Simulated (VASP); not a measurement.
# La3AlSb (Pm-3m) in VASP: further runs

The runs below take La3AlSb through single point, with LDA.

Everything below comes from runs of VASP 6.6.1. Logs are shortened: lines on timing, memory, paths and dates and some standing lists are left out, and cuts for length are marked.

## (1) The cell of the first run

The structure is cubic, space group Pm-3m (No. 221). The conventional cell has a = 5.879 Å, b = 5.879 Å, c = 5.879 Å, α = 90.00°, β = 90.00°, γ = 90.00°. Al (site symmetry m-3m) has 12 La at 4.16 Å and 8 Sb at 5.09 Å within 5.5 Å. Sb (site symmetry m-3m) has 6 La at 2.94 Å within 3.9 Å. Within 3.9 Å of La (site symmetry 4/mmm) lie 2 Sb at 2.94 Å.

## (2) Single point, LDA

INCAR

```
SYSTEM = La3AlSb
PREC = Accurate
ENCUT = 520
EDIFF = 1E-7
ISMEAR = 0
SIGMA = 0.05
LREAL = .FALSE.
LASPH = .TRUE.
NELM = 80
ALGO = Normal
ISIF = 2
LWAVE = .FALSE.
LCHARG = .TRUE.
GGA = CA
LELF = .TRUE.
LVHAR = .TRUE.
NBANDS = 28
```

KPOINTS

```
regular mesh
0
G
  5 5 5
  0 0 0
```

POSCAR

```
La3AlSb
1.0
    5.8789283672      0.0000000000      0.0000000000
    0.0000000000      5.8789283672      0.0000000000
    0.0000000000      0.0000000000      5.8789283672
Al Sb La
1 1 3
Direct
    0.0000000000      0.0000000000      0.0000000000
    0.5000000000      0.5000000000      0.5000000000
    0.5000000000      0.5000000000      0.0000000000
    0.0000000000      0.5000000000      0.5000000000
    0.5000000000      0.0000000000      0.5000000000
```

Potentials or basis: VASP PAW LDA potentials, release 64 (Al, Sb, La).

Command:

```
$ cat potpaw_LDA.64/Al/POTCAR potpaw_LDA.64/Sb/POTCAR potpaw_LDA.64/La/POTCAR > POTCAR
$ mpirun -np 1 vasp_std > vasp.out
```

OUTCAR:

```text
SYSTEM = La3AlSb
   PREC = Accurate
   ENCUT = 520
   EDIFF = 1E-7
   ISMEAR = 0
   LREAL = .FALSE.
   LASPH = .TRUE.
   NELM = 80
   ISIF = 2
   GGA = CA

 ion  position               nearest neighbor table
   1  0.000  0.000  0.000-
   2  0.500  0.500  0.500-   3 2.94   4 2.94   5 2.94   3 2.94   5 2.94   4 2.94
   3  0.500  0.500  0.000-   2 2.94   2 2.94
   4  0.000  0.500  0.500-   2 2.94   2 2.94
   5  0.500  0.000  0.500-   2 2.94   2 2.94

  LATTYP: Found a simple cubic cell.
 ALAT       =     5.8789283672

  Lattice vectors:

 A1 = (   5.8789283672,   0.0000000000,   0.0000000000)
 A2 = (   0.0000000000,   5.8789283672,   0.0000000000)
 A3 = (   0.0000000000,   0.0000000000,   5.8789283672)

Analysis of symmetry for initial positions (statically):
=====================================================================
 Subroutine PRICEL returns:
 Original cell was already a primitive cell.

 Routine SETGRP: Setting up the symmetry group for a
 simple cubic supercell.

 Subroutine GETGRP returns: Found 48 space group operations
 (whereof 48 operations were pure point group operations)
 out of a pool of 48 trial point group operations.

The static configuration has the point symmetry O_h .

Analysis of symmetry for dynamics (positions and initial velocities):
=====================================================================
 Subroutine PRICEL returns:
 Original cell was already a primitive cell.

 Routine SETGRP: Setting up the symmetry group for a
 simple cubic supercell.

 Subroutine GETGRP returns: Found 48 space group operations
 (whereof 48 operations were pure point group operations)
 out of a pool of 48 trial point group operations.

The dynamic configuration has the point symmetry O_h .

 Subroutine INISYM returns: Found 48 space group operations
 (whereof 48 operations are pure point group operations),
 and found     1 'primitive' translations

----------------------------------------------------------------------------------------

                                     Primitive cell

  volume of cell :     203.1863

  direct lattice vectors                    reciprocal lattice vectors
     5.878928367  0.000000000  0.000000000     0.170099028  0.000000000  0.000000000
     0.000000000  5.878928367  0.000000000     0.000000000  0.170099028  0.000000000
     0.000000000  0.000000000  5.878928367     0.000000000  0.000000000  0.170099028

  length of vectors
     5.878928367  5.878928367  5.878928367     0.170099028  0.170099028  0.170099028

  position of ions in fractional coordinates (direct lattice)
     0.000000000  0.000000000  0.000000000
     0.500000000  0.500000000  0.500000000
     0.500000000  0.500000000  0.000000000
     0.000000000  0.500000000  0.500000000
     0.500000000  0.000000000  0.500000000

  ion indices of the primitive-cell ions
   primitive index   ion index
                 1           1
                 2           2
                 3           3
                 4           4
                 5           5

----------------------------------------------------------------------------------------

 KPOINTS: regular mesh

Automatic generation of k-mesh.
 Grid dimensions read from file:
 generate k-points for:    5    5    5

 Generating k-lattice:

  Cartesian coordinates                     Fractional coordinates (reciprocal lattice)
     0.034019806  0.000000000  0.000000000     0.200000000  0.000000000  0.000000000
     0.000000000  0.034019806  0.000000000     0.000000000  0.200000000  0.000000000
     0.000000000  0.000000000  0.034019806     0.000000000  0.000000000  0.200000000

  Length of vectors
     0.034019806  0.034019806  0.034019806

  Shift w.r.t. Gamma in fractional coordinates (k-lattice)
     0.000000000  0.000000000  0.000000000

 Subroutine IBZKPT returns following result:
 ===========================================

 Found     10 irreducible k-points:

 Following reciprocal coordinates:
            Coordinates               Weight
  0.000000  0.000000  0.000000      1.000000
  0.200000  0.000000  0.000000      6.000000
  0.400000  0.000000  0.000000      6.000000
  0.200000  0.200000  0.000000     12.000000
  0.400000  0.200000  0.000000     24.000000
  0.400000  0.400000  0.000000     12.000000
  0.200000  0.200000  0.200000      8.000000
  0.400000  0.200000  0.200000     24.000000
  0.400000  0.400000  0.200000     24.000000
  0.400000  0.400000  0.400000      8.000000
   k-points           NKPTS =     10   k-points in BZ     NKDIM =     10   number of bands    NBANDS=     28
   number of dos      NEDOS =    301   number of ions     NIONS =      5
   total plane-waves  NPLWV = 110592
   dimension x,y,z NGX =    48 NGY =   48 NGZ =   48
   dimension x,y,z NGXF=    96 NGYF=   96 NGZF=   96
   ions per type =               1   1   3
   NGX,Y,Z   is equivalent  to a cutoff of  13.57, 13.57, 13.57 a.u.
   NGXF,Y,Z  is equivalent  to a cutoff of  27.15, 27.15, 27.15 a.u.
 SYSTEM =  La3AlSb
   PREC   = accura    normal or accurate (medium, high low for compatibility)
   ISTART =      0    job   : 0-new  1-cont  2-samecut
   ICHARG =      2    charge: 1-file 2-atom 10-const
   ISPIN  =      1    spin polarized calculation?
   LNONCOLLINEAR =      F non collinear calculations
   LSORBIT =      F    spin-orbit coupling
   LASPH  =      T    aspherical Exc in radial PAW
   ENCUT  =  520.0 eV  38.22 Ry    6.18 a.u.  10.93 10.93 10.93*2*pi/ulx,y,z
   NELM   =     80;   NELMIN=  2; NELMDL= -5     # of ELM steps
   EDIFF  = 0.1E-06   stopping-criterion for ELM
   LREAL  =      F    real-space projection
   EDIFFG = 0.1E-05   stopping-criterion for IOM
   NSW    =      0    number of steps for IOM
   IBRION =     -1    ionic relax: 0-MD 1-quasi-New 2-CG
   NFREE  =      0    steps in history (QN), initial steepest desc. (CG)
   ISIF   =      2    stress and relaxation
   ISYM   =      2    0-nonsym 1-usesym 2-fastsym
   POTIM  = 0.5000    time-step for ionic-motion
   TEBEG  =    0.0;   TEEND  =   0.0 temperature during run
   PSTRESS=    0.0 pullay stress
   NELECT =      41.0000    total number of electrons
   NUPDOWN=      -1.0000    fix difference up-down
   EMIN   =  10.00;   EMAX   =-10.00  energy-range for DOS
   EFERMI =   0.00;   METHOD = LEGACY
   ISMEAR =     0;   SIGMA  =   0.05  broadening in eV -4-tet -1-fermi 0-gaus
   EFERMI_NEDOS =   21; number of points for ismear=-14 and -15
   IALGO  =     38    algorithm
   IMIX   =      4    mixing-type and parameters
     AMIX     =   0.40;   BMIX     =  1.00
     AMIX_MAG =   1.60;   BMIX_MAG =  1.00
  volume/ion in A,a.u.               =      40.64       274.23
  Fermi-wavevector in a.u.,A,eV,Ry     =   0.960221  1.814555 12.544908  0.922025
  Thomas-Fermi vector in A             =   2.089486
   LORBIT       =      0    0 simple, 1 ext, 2 COOP (PROOUT), +10 PAW based schemes
   GGA     = CA    functional components
   LHFCALC =     F    Hartree Fock is set to
   AEXX    =    0.0000 exact exchange contribution
   IVDW    =     0    specifies the selected vdW correction
   LEPSILON=     F    determine dielectric tensor
   LRPA    =     F    only Hartree local field effects (RPA)
 non-spin polarized calculation
 Gauss-broadening in eV      SIGMA  =   0.05
  energy-cutoff  :      520.00
  volume of cell :      203.19
 maximum number of plane-waves:      5499
 NGX is ok and might be reduce to    48

 number of electron      41.0000005 magnetization

 Free energy of the ion-electron system (eV)
  ---------------------------------------------------
  ext. energy  EPLUGINS =         0.00000000
  ---------------------------------------------------
  free energy    TOTEN  =       -25.15445104 eV

  energy without entropy =      -25.14434952  energy(sigma->0) =      -25.14940028

 E-fermi :   5.0414     XC(G=0):  -8.7053

 val. band max:        5.0334448123   @ k =   0.2000   0.0000   0.0000
 cond. band min:       5.0627657568   @ k =   0.2000   0.2000   0.0000
 fundamental gap:      0.0293209445
 Fermi energy:         5.0414471464

 k-point     1 :       0.0000    0.0000    0.0000
  band No.  band energies     occupation
      1     -27.9803      2.00000
      2     -27.9115      2.00000
      3     -27.9115      2.00000
      4     -12.0289      2.00000
      5     -12.0289      2.00000
      6     -12.0289      2.00000
[... 20 lines left out ...]
     27       6.4025      0.00000
     28       6.4117      0.00000

 k-point     2 :       0.2000    0.0000    0.0000
  band No.  band energies     occupation
      1     -27.9747      2.00000
      2     -27.9176      2.00000
      3     -27.9115      2.00000
      4     -12.0157      2.00000
      5     -12.0120      2.00000
      6     -12.0120      2.00000
[... 20 lines left out ...]
     27       6.3997      0.00000
     28       6.4184      0.00000

 k-point     3 :       0.4000    0.0000    0.0000
  band No.  band energies     occupation
      1     -27.9614      2.00000
      2     -27.9318      2.00000
      3     -27.9114      2.00000
      4     -11.9872      2.00000
      5     -11.9812      2.00000
      6     -11.9812      2.00000
[... 20 lines left out ...]
     27       6.3071      0.00000
     28       6.3155      0.00000

 k-point     4 :       0.2000    0.2000    0.0000
  band No.  band energies     occupation
      1     -27.9696      2.00000
      2     -27.9199      2.00000
      3     -27.9148      2.00000
      4     -12.1068      2.00000
      5     -11.9946      2.00000
      6     -11.9031      2.00000
[... 144 lines left out ...]
     27       6.3345      0.00000
     28       6.3799      0.00000

 k-point     9 :       0.4000    0.4000    0.2000
  band No.  band energies     occupation
      1     -27.9446      2.00000
      2     -27.9334      2.00000
      3     -27.9281      2.00000
      4     -12.4013      2.00000
      5     -11.7957      2.00000
      6     -11.7700      2.00000
[... 20 lines left out ...]
     27       6.3210      0.00000
     28       6.3578      0.00000

 k-point    10 :       0.4000    0.4000    0.4000
  band No.  band energies     occupation
      1     -27.9399      2.00000
      2     -27.9333      2.00000
      3     -27.9333      2.00000
      4     -12.5342      2.00000
      5     -11.7731      2.00000
      6     -11.7692      2.00000
[... 20 lines left out ...]
     27       6.3636      0.00000
     28       6.3671      0.00000

------------------------ aborting loop because EDIFF is reached ----------------------------------------

  FORCE on cell =-STRESS in cart. coord.  units (eV):
  Direction    XX          YY          ZZ          XY          YZ          ZX
  --------------------------------------------------------------------------------------
  -------------------------------------------------------------------------------------
  Total       -0.7177955     -0.7177955     -0.7177955      0.0000000      0.0000000     -0.0000000
  in kB       -5.6600053     -5.6600053     -5.6600053      0.0000000      0.0000000     -0.0000000
  external PRESSURE =      -5.6600053 kB  Pullay stress =       0.0000000 kB

 VOLUME and BASIS-vectors are now :
 -----------------------------------------------------------------------------
  energy-cutoff  :      520.00
  volume of cell :      203.19
      direct lattice vectors                 reciprocal lattice vectors
     5.878928367  0.000000000  0.000000000     0.170099028  0.000000000  0.000000000
     0.000000000  5.878928367  0.000000000     0.000000000  0.170099028  0.000000000
     0.000000000  0.000000000  5.878928367     0.000000000  0.000000000  0.170099028

 POSITION                                       TOTAL-FORCE (eV/Angst)
 -----------------------------------------------------------------------------------
      0.00000      0.00000      0.00000         0.000000      0.000000      0.000000
      2.93946      2.93946      2.93946         0.000000      0.000000      0.000000
      2.93946      2.93946      0.00000         0.000000      0.000000      0.000000
      0.00000      2.93946      2.93946         0.000000      0.000000      0.000000
      2.93946      0.00000      2.93946         0.000000      0.000000      0.000000
 -----------------------------------------------------------------------------------
    total drift:                                0.000000      0.000000     -0.000000

  FREE ENERGIE OF THE ION-ELECTRON SYSTEM (eV)
  ---------------------------------------------------
  free  energy   TOTEN  =       -25.1544510428 eV

  energy  without entropy=      -25.1443495221  energy(sigma->0) =      -25.14940028
```

Wall time 88 s (1 thread of Intel Xeon 8481C, shared host); peak memory 0.29 GiB.

What came out:

| Item | Value |
| --- | --- |
| Free energy | -25.1545 eV |
| Pressure | -0.6 GPa |
| Band gap on the k mesh | zero (an odd number of electrons rules out a gap without spin polarisation) |

Caveat: spin-orbit coupling is left out, which moves the levels of the heavy elements.

## (3) Single point, LDA

This run uses another cell than the first one, of 40.04 Å³/atom.

INCAR

```
ALGO = Normal
EDIFF = 1E-6
ENCUT = 520
GGA = CA
ISIF = 2
ISMEAR = 0
LASPH = T
LCHARG = F
LREAL = F
LWAVE = F
NBANDS = 28
NELM = 80
PREC = Accurate
SIGMA = 0.05
```

KPOINTS

```
k-points
0
Gamma
  5 5 5
```

Changes to POSCAR since step 2:

```diff
@@ -2,5 +2,5 @@
 1.0
-    5.8789283672      0.0000000000      0.0000000000
-    0.0000000000      5.8789283672      0.0000000000
-    0.0000000000      0.0000000000      5.8789283672
+    5.8498242847      0.0000000000      0.0000000000
+    0.0000000000      5.8498242847      0.0000000000
+    0.0000000000      0.0000000000      5.8498242847
 Al Sb La
```

Potentials or basis: VASP PAW LDA potentials, release 64 (Al, Sb, La).

Command:

```
$ cat potpaw_LDA.64/Al/POTCAR potpaw_LDA.64/Sb/POTCAR potpaw_LDA.64/La/POTCAR > POTCAR
$ mpirun -np 1 vasp_std > vasp.out
```

It took 54 s on 1 thread of Intel Xeon 8481C, shared host; peak memory 0.29 GiB.

It converged, with:

```yaml
Free_energy: -25.1592 eV
Pressure: 0.0 GPa
Band_gap_on_the_k_mesh: zero (an odd number of electrons rules out a gap without spin polarisation)
```

Levels at points of the mesh, in eV from the Fermi level:
```csv
k point,band 18,band 19,band 20,band 21,band 22,band 23,band 24,band 25
"(0.00, 0.00, 0.00)",-0.62,-0.62,-0.62,-0.25,-0.25,0.80,0.80,0.80
```

Caveat: spin-orbit coupling is left out, which moves the levels of the heavy elements.

## (4) Single point, LDA

This run uses another cell than the first one, of 39.44 Å³/atom.

INCAR

```
ALGO = Normal
EDIFF = 1E-7
ENCUT = 520
ISIF = 2
ISMEAR = 0
LASPH = T
LCHARG = F
LREAL = F
LWAVE = F
NBANDS = 28
NELM = 100
PREC = Accurate
SIGMA = 0.05
```

KPOINTS is that of step 3.

Changes to POSCAR since step 3:

```diff
@@ -2,5 +2,5 @@
 1.0
-    5.8498242847      0.0000000000      0.0000000000
-    0.0000000000      5.8498242847      0.0000000000
-    0.0000000000      0.0000000000      5.8498242847
+    5.8204276867      0.0000000000      0.0000000000
+    0.0000000000      5.8204276867      0.0000000000
+    0.0000000000      0.0000000000      5.8204276867
 Al Sb La
```

Command:

```
$ cat potpaw_LDA.64/Al/POTCAR potpaw_LDA.64/Sb/POTCAR potpaw_LDA.64/La/POTCAR > POTCAR
$ mpirun -np 1 vasp_std > vasp.out
```

Run time: 78 s. Hardware: 1 thread of Intel Xeon 8481C, shared host; peak memory 0.29 GiB.

The run converged. Its results:

```
Free energy            : -25.1520 eV
Pressure               : 0.7 GPa
Band gap on the k mesh : zero (an odd number of electrons rules out a gap without spin polarisation)
```

Levels at points of the mesh, in eV from the Fermi level:
```
           k point  band 18  band 19  band 20  band 21  band 22  band 23  band 24  band 25
(0.00, 0.00, 0.00)    -0.64    -0.64    -0.64    -0.25    -0.25     0.82     0.82     0.82
```

Caveat: spin-orbit coupling is left out, which moves the levels of the heavy elements.

## (5) Overview

```csv
cell,gap on the mesh (eV),pressure (GPa)
"a = 5.879 Å, 5 atoms",none,-0.6
"a = 5.850 Å, 5 atoms",none,0.0
"a = 5.820 Å, 5 atoms",none,0.7
```

Alike in all rows: task single point; level LDA; potentials or basis VASP PAW LDA potentials, release 64 (Al, Sb, La); no spin polarisation; k mesh 5 × 5 × 5; cutoff (eV) 520; smearing gaussian 0.05 eV.

Caveats: spin-orbit coupling is left out, which moves the levels of the heavy elements.

Absolute energies hang on the potentials; compare differences alone.

The gap in the log of VASP goes by the Fermi energy; the results here count the filled bands.